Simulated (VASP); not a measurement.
# In (P-1) in VASP: single point with PBE

Aim: the single point of In with PBE.

All numbers are computed with VASP 6.6.1; they aren't measurements. Logs are shortened: lines on timing, memory, paths and dates and some standing lists are left out, and cuts for length are marked.

### Step 1. The cell of the first run

The typed cell holds 2 atoms: a = 3.335 Å, b = 3.335 Å, c = 5.509 Å, α = 90.00°, β = 90.00°, γ = 120.00°.

### Step 2. Single point, PBE (one atom moved)

File INCAR:

```
SYSTEM = In
ALGO     = Normal         ! electronic algorithm
EDIFF    = 1E-6           ! SCF threshold, eV
ENCUT    = 520            ! plane-wave cutoff, eV
GGA      = PE             ! functional
ISIF     = 2              ! what is computed and relaxed
ISMEAR   = 0              ! smearing method
LASPH    = .TRUE.         ! aspherical terms in the spheres
LCHARG   = .FALSE.        ! write CHGCAR
LREAL    = .FALSE.        ! projectors in reciprocal space
LWAVE    = .FALSE.        ! write WAVECAR
NBANDS   = 20             ! bands
NELM     = 100            ! most SCF steps
PREC     = Accurate       ! precision mode
SIGMA    = 0.1            ! smearing width, eV
```

File KPOINTS:

```
k-points
0
G
  12 12 8
  0 0 0
```

File POSCAR:

```
In
1.0
    3.3354847820      0.0000000000      0.0000000000
   -1.6677423910      2.8886145552      0.0000000000
    0.0000000000      0.0000000000      5.5091429200
In
2
Direct
    0.3524598082      0.6666043564      0.2746335958
    0.6666666700      0.3333333300      0.7500000000
```

Potentials or basis: VASP PAW PBE potentials, release 64 (In_d).

Command:

```
> cat potpaw_PBE.64/In_d/POTCAR > POTCAR
> mpirun -np 1 vasp_std > vasp.out
```

OUTCAR:

```text
SYSTEM = In
   EDIFF = 1E-6
   ENCUT = 520
   GGA = PE
   ISIF = 2
   ISMEAR = 0
   LASPH = .TRUE.
   LREAL = .FALSE.
   NELM = 100
   PREC = Accurate

 ion  position               nearest neighbor table
   1  0.352  0.667  0.275-   2 3.22   2 3.25   2 3.28   2 3.44   2 3.47   2 3.50
   2  0.667  0.333  0.750-   1 3.22   1 3.25   1 3.28   1 3.44   1 3.47   1 3.50

  LATTYP: Found a hexagonal cell.
 ALAT       =     3.3354847820
 C/A-ratio  =     1.6516768266

  Lattice vectors:

 A1 = (   3.3354847820,   0.0000000000,   0.0000000000)
 A2 = (  -1.6677423910,   2.8886145552,   0.0000000000)
 A3 = (   0.0000000000,   0.0000000000,   5.5091429200)

Analysis of symmetry for initial positions (statically):
=====================================================================
 Subroutine PRICEL returns:
 Original cell was already a primitive cell.

 Routine SETGRP: Setting up the symmetry group for a
 hexagonal supercell.

 Subroutine GETGRP returns: Found  2 space group operations
 (whereof  1 operations were pure point group operations)
 out of a pool of 24 trial point group operations.

The static configuration has the point symmetry C_1 .
 The point group associated with its full space group is S_2 .

Analysis of symmetry for dynamics (positions and initial velocities):
=====================================================================
 Subroutine PRICEL returns:
 Original cell was already a primitive cell.

 Routine SETGRP: Setting up the symmetry group for a
 hexagonal supercell.

 Subroutine GETGRP returns: Found  2 space group operations
 (whereof  1 operations were pure point group operations)
 out of a pool of 24 trial point group operations.

The dynamic configuration has the point symmetry C_1 .
 The point group associated with its full space group is S_2 .

 Subroutine INISYM returns: Found  2 space group operations
 (whereof  1 operations are pure point group operations),
 and found     1 'primitive' translations

----------------------------------------------------------------------------------------

                                     Primitive cell

  volume of cell :      53.0802

  direct lattice vectors                    reciprocal lattice vectors
     3.335484782  0.000000000  0.000000000     0.299806495  0.173093360  0.000000000
    -1.667742391  2.888614555  0.000000000     0.000000000  0.346186721  0.000000000
     0.000000000  0.000000000  5.509142920     0.000000000  0.000000000  0.181516438

  length of vectors
     3.335484782  3.335484782  5.509142920     0.346186721  0.346186721  0.181516438

  position of ions in fractional coordinates (direct lattice)
     0.352459808  0.666604356  0.274633596
     0.666666670  0.333333330  0.750000000

  ion indices of the primitive-cell ions
   primitive index   ion index
                 1           1
                 2           2

----------------------------------------------------------------------------------------

 KPOINTS: k-points

Automatic generation of k-mesh.
 Grid dimensions read from file:
 generate k-points for:   12   12    8

 Generating k-lattice:

  Cartesian coordinates                     Fractional coordinates (reciprocal lattice)
     0.024983875  0.014424447  0.000000000     0.083333333  0.000000000  0.000000000
     0.000000000  0.028848893  0.000000000     0.000000000  0.083333333  0.000000000
     0.000000000  0.000000000  0.022689555     0.000000000  0.000000000  0.125000000

  Length of vectors
     0.028848893  0.028848893  0.022689555

  Shift w.r.t. Gamma in fractional coordinates (k-lattice)
     0.000000000  0.000000000  0.000000000

 Subroutine IBZKPT returns following result:
 ===========================================

 Found    580 irreducible k-points:

 Following reciprocal coordinates:
            Coordinates               Weight
  0.000000  0.000000  0.000000      1.000000
  0.083333  0.000000  0.000000      2.000000
  0.000000  0.083333  0.000000      2.000000
 -0.083333  0.083333  0.000000      2.000000
  0.166667  0.000000  0.000000      2.000000
  0.000000  0.166667  0.000000      2.000000
[... 16 lines left out ...]
  0.166667  0.083333  0.000000      2.000000
 -0.083333  0.250000  0.000000      2.000000
 [... further k-points ...]
   k-points           NKPTS =    580   k-points in BZ     NKDIM =    580   number of bands    NBANDS=     20
   number of dos      NEDOS =    301   number of ions     NIONS =      2
   total plane-waves  NPLWV =  32928
   dimension x,y,z NGX =    28 NGY =   28 NGZ =   42
   dimension x,y,z NGXF=    56 NGYF=   56 NGZF=   84
   ions per type =               2
   NGX,Y,Z   is equivalent  to a cutoff of  13.96, 13.96, 12.67 a.u.
   NGXF,Y,Z  is equivalent  to a cutoff of  27.91, 27.91, 25.35 a.u.
 SYSTEM =  In
   PREC   = accura    normal or accurate (medium, high low for compatibility)
   ISTART =      0    job   : 0-new  1-cont  2-samecut
   ICHARG =      2    charge: 1-file 2-atom 10-const
   ISPIN  =      1    spin polarized calculation?
   LNONCOLLINEAR =      F non collinear calculations
   LSORBIT =      F    spin-orbit coupling
   LASPH  =      T    aspherical Exc in radial PAW
   ENCUT  =  520.0 eV  38.22 Ry    6.18 a.u.   6.20  6.20 10.24*2*pi/ulx,y,z
   NELM   =    100;   NELMIN=  2; NELMDL= -5     # of ELM steps
   EDIFF  = 0.1E-05   stopping-criterion for ELM
   LREAL  =      F    real-space projection
   EDIFFG = 0.1E-04   stopping-criterion for IOM
   NSW    =      0    number of steps for IOM
   IBRION =     -1    ionic relax: 0-MD 1-quasi-New 2-CG
   NFREE  =      0    steps in history (QN), initial steepest desc. (CG)
   ISIF   =      2    stress and relaxation
   ISYM   =      2    0-nonsym 1-usesym 2-fastsym
   POTIM  = 0.5000    time-step for ionic-motion
   TEBEG  =    0.0;   TEEND  =   0.0 temperature during run
   PSTRESS=    0.0 pullay stress
   NELECT =      26.0000    total number of electrons
   NUPDOWN=      -1.0000    fix difference up-down
   EMIN   =  10.00;   EMAX   =-10.00  energy-range for DOS
   EFERMI =   0.00;   METHOD = LEGACY
   ISMEAR =     0;   SIGMA  =   0.10  broadening in eV -4-tet -1-fermi 0-gaus
   EFERMI_NEDOS =   21; number of points for ismear=-14 and -15
   IALGO  =     38    algorithm
   IMIX   =      4    mixing-type and parameters
     AMIX     =   0.40;   BMIX     =  1.00
     AMIX_MAG =   1.60;   BMIX_MAG =  1.00
  volume/ion in A,a.u.               =      26.54       179.10
  Fermi-wavevector in a.u.,A,eV,Ry     =   1.290491  2.438675 22.658704  1.665368
  Thomas-Fermi vector in A             =   2.422320
   LORBIT       =      0    0 simple, 1 ext, 2 COOP (PROOUT), +10 PAW based schemes
   GGA     = PE    functional components
   LHFCALC =     F    Hartree Fock is set to
   AEXX    =    0.0000 exact exchange contribution
   IVDW    =     0    specifies the selected vdW correction
   LEPSILON=     F    determine dielectric tensor
   LRPA    =     F    only Hartree local field effects (RPA)
 non-spin polarized calculation
 Gauss-broadening in eV      SIGMA  =   0.10
  energy-cutoff  :      520.00
  volume of cell :       53.08
 maximum number of plane-waves:      1460
 NGX is ok and might be reduce to    28

 number of electron      26.0000008 magnetization

 Free energy of the ion-electron system (eV)
  ---------------------------------------------------
  ext. energy  EPLUGINS =         0.00000000
  ---------------------------------------------------
  free energy    TOTEN  =        -5.07129330 eV

  energy without entropy =       -5.06675494  energy(sigma->0) =       -5.06902412

 E-fermi :   7.3593     XC(G=0): -10.1812

 val. band max:        7.3488011731   @ k =   0.4167  -0.1667  -0.2500
 cond. band min:       7.3604267289   @ k =  -0.4167   0.2500   0.2500
 fundamental gap:      0.0116255558
 Fermi energy:         7.3593046429

 k-point     1 :       0.0000    0.0000    0.0000
  band No.  band energies     occupation
      1      -7.3374      2.00000
      2      -7.2747      2.00000
      3      -7.2449      2.00000
      4      -7.2417      2.00000
      5      -7.2256      2.00000
      6      -7.2231      2.00000
[... 12 lines left out ...]
     19      18.2342      0.00000
     20      18.7151      0.00000

 k-point     2 :       0.0833    0.0000    0.0000
  band No.  band energies     occupation
      1      -7.3313      2.00000
      2      -7.2773      2.00000
      3      -7.2296      2.00000
      4      -7.2260      2.00000
      5      -7.2234      2.00000
      6      -7.2124      2.00000
[... 12 lines left out ...]
     19      18.5728      0.00000
     20      19.3059      0.00000

 k-point     3 :       0.0000    0.0833    0.0000
  band No.  band energies     occupation
      1      -7.3297      2.00000
      2      -7.2788      2.00000
      3      -7.2348      2.00000
      4      -7.2253      2.00000
      5      -7.2212      2.00000
      6      -7.2089      2.00000
[... 12 lines left out ...]
     19      18.5873      0.00000
     20      19.2867      0.00000

 k-point     4 :      -0.0833    0.0833    0.0000
  band No.  band energies     occupation
      1      -7.3286      2.00000
      2      -7.2808      2.00000
      3      -7.2376      2.00000
      4      -7.2232      2.00000
      5      -7.2180      2.00000
      6      -7.2095      2.00000
[... 12 lines left out ...]
     19      18.6003      0.00000
     20      19.2587      0.00000

 k-point     5 :       0.1667    0.0000    0.0000
  band No.  band energies     occupation
      1      -7.3420      2.00000
      2      -7.2702      2.00000
      3      -7.2297      2.00000
      4      -7.2043      2.00000
      5      -7.1805      2.00000
      6      -7.1745      2.00000
[... 12 lines left out ...]
     19      17.9562      0.00000
     20      18.9160      0.00000
[... 353 lines left out ...]
      6      -7.1829      2.00000
[... 12 lines left out ...]
     19      17.9986      0.00000
     20      18.7788      0.00000

 k-point    22 :      -0.1667    0.0833    0.0000
  band No.  band energies     occupation
      1      -7.3219      2.00000
      2      -7.2905      2.00000
      3      -7.2230      2.00000
      4      -7.2132      2.00000
      5      -7.1961      2.00000
      6      -7.1805      2.00000
[... 12 lines left out ...]
     19      18.0072      0.00000
     20      18.8275      0.00000

 k-point    23 :       0.1667    0.0833    0.0000
  band No.  band energies     occupation
      1      -7.3412      2.00000
      2      -7.2828      2.00000
      3      -7.2306      2.00000
      4      -7.2136      2.00000
      5      -7.1891      2.00000
      6      -7.1667      2.00000
[... 12 lines left out ...]
     19      17.3139      0.00000
     20      17.9856      0.00000

 k-point    24 :      -0.0833    0.2500    0.0000
  band No.  band energies     occupation
      1      -7.3405      2.00000
      2      -7.2839      2.00000
      3      -7.2265      2.00000
      4      -7.2119      2.00000
      5      -7.1971      2.00000
      6      -7.1598      2.00000
[... 12 lines left out ...]
     19      17.3454      0.00000
     20      18.0292      0.00000

 [... further k-points ...]
[... 5 lines left out ...]
  --------------------------------------------------------------------------------------
  -------------------------------------------------------------------------------------
  Total        0.6548399      0.6556884      0.5242971     -0.0261996     -0.0018232      0.0306427
  in kB       19.7657417     19.7913530     15.8254283     -0.7908114     -0.0550305      0.9249210
  external PRESSURE =      18.4608410 kB  Pullay stress =       0.0000000 kB

 VOLUME and BASIS-vectors are now :
 -----------------------------------------------------------------------------
  energy-cutoff  :      520.00
  volume of cell :       53.08
      direct lattice vectors                 reciprocal lattice vectors
     3.335484782  0.000000000  0.000000000     0.299806495  0.173093360  0.000000000
    -1.667742391  2.888614555  0.000000000     0.000000000  0.346186721  0.000000000
     0.000000000  0.000000000  5.509142920     0.000000000  0.000000000  0.181516438

 POSITION                                       TOTAL-FORCE (eV/Angst)
 -----------------------------------------------------------------------------------
      0.06390      1.92556      1.51300        -0.012677      0.001561     -0.383875
      1.66774      0.96287      4.13186         0.012677     -0.001561      0.383875
 -----------------------------------------------------------------------------------
    total drift:                               -0.000001     -0.000000     -0.000025

  FREE ENERGIE OF THE ION-ELECTRON SYSTEM (eV)
  ---------------------------------------------------
  free  energy   TOTEN  =        -5.0712932980 eV

  energy  without entropy=       -5.0667549445  energy(sigma->0) =       -5.06902412
```

Run time: 3.6 min. Hardware: 1 thread of Intel Xeon 6975P-C (Granite Rapids), shared host; peak memory 0.56 GiB.

Results:

* Free energy: -5.0713 eV
* Pressure: 1.8 GPa
* Largest force: 0.384 eV/Å
* Band gap on the k mesh: zero (bands 13 and 14 overlap by 5.73 eV)

Forces on the atoms (eV/Å):
```
In  -0.013  0.002 -0.384
In   0.013 -0.002  0.384
```

Caveat: the cell differs from its parent crystal (one atom moved); spin-orbit coupling is left out, which moves the levels of the heavy elements.
